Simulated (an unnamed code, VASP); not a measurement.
# One calculation of Na, two programs

INCAR

```
PREC     = Accurate       # precision mode
ENCUT    = 520            # plane-wave cutoff, eV
EDIFF    = 1E-6           # SCF threshold, eV
ISMEAR   = 0              # smearing method
SIGMA    = 0.15           # smearing width, eV
LREAL    = False          # projectors in reciprocal space
LASPH    = True           # aspherical terms in the spheres
NELM     = 80             # most SCF steps
ALGO     = Normal         # electronic algorithm
ISIF     = 2              # what is computed and relaxed
LWAVE    = False          # write WAVECAR
LCHARG   = False          # write CHGCAR
GGA      = PS             # functional
NBANDS   = 10             # bands
```

KPOINTS

```
Automatic mesh
0
Gamma
  16 16 16
```

File POSCAR:

```
Na
1.0
   -1.8014500000      1.8014500000      2.5685500000
    1.8014500000     -1.8014500000      2.5685500000
    1.8014500000      1.8014500000     -2.5685500000
Na
1
Direct
    0.0000000000      0.0000000000      0.0000000000
```

Input for the unnamed code:

```yaml
crystal:
  lattice:
    - [-1.80145, 1.80145, 2.56855]
    - [1.80145, -1.80145, 2.56855]
    - [1.80145, 1.80145, -2.56855]
  atoms:
    - { symbol: Na, position: [0.0, 0.0, 0.0] }
basis:
  ecutwfc: 520.0
kpoints:
  mp_grid: { grid: [16, 16, 16] }
hamiltonian:
  xc: pbesol
scf:
  occupations: { method: gaussian, width: 0.15 }
output:
  forces: true
  stress: true
  eigenvalues: true
```

Alike in both runs: task single point; functional PBEsol; k mesh 16 × 16 × 16; occupations gaussian, width 0.15 eV; no spin polarisation.

|  | VASP | unnamed code |
| --- | --- | --- |
| version | VASP 6.6.1 | unnamed code |
| potentials or method | VASP PAW PBE potentials, release 64 (Na_pv) | scalar-relativistic, plane waves, PAW |
| plane-wave cutoff (eV) | 520 | 520 |
| valence electrons in the cell | 7 | 9 |

|  | VASP | unnamed code | unnamed code less VASP |
| --- | --- | --- | --- |
| gap on the k mesh at the Fermi level (eV) | none | none | - |
| pressure (GPa) | 0.8 | 0.8 | +0.03 |

VASP's potentials were made for PBE, not for PBEsol. A gap of «none» marks a metal or a gap that the smearing closes. VASP's potentials hold 7 valence electrons a cell and the unnamed code's 9, so a difference there can come from the potentials and not from the codes.

Run times:

- unnamed code: 6.5 s of wall time on 1 thread of an Arm Neoverse V1, started by `dft run input.yaml --threads 1 --pin off --max-ram 2048MiB --backend cpu --events-out ev --progress --plain --runs-dir out`.

Each run was timed once on a shared host, so it is rough. A time includes anything else that the run computed. The unnamed code was a development build. These times show the scale of the cost.
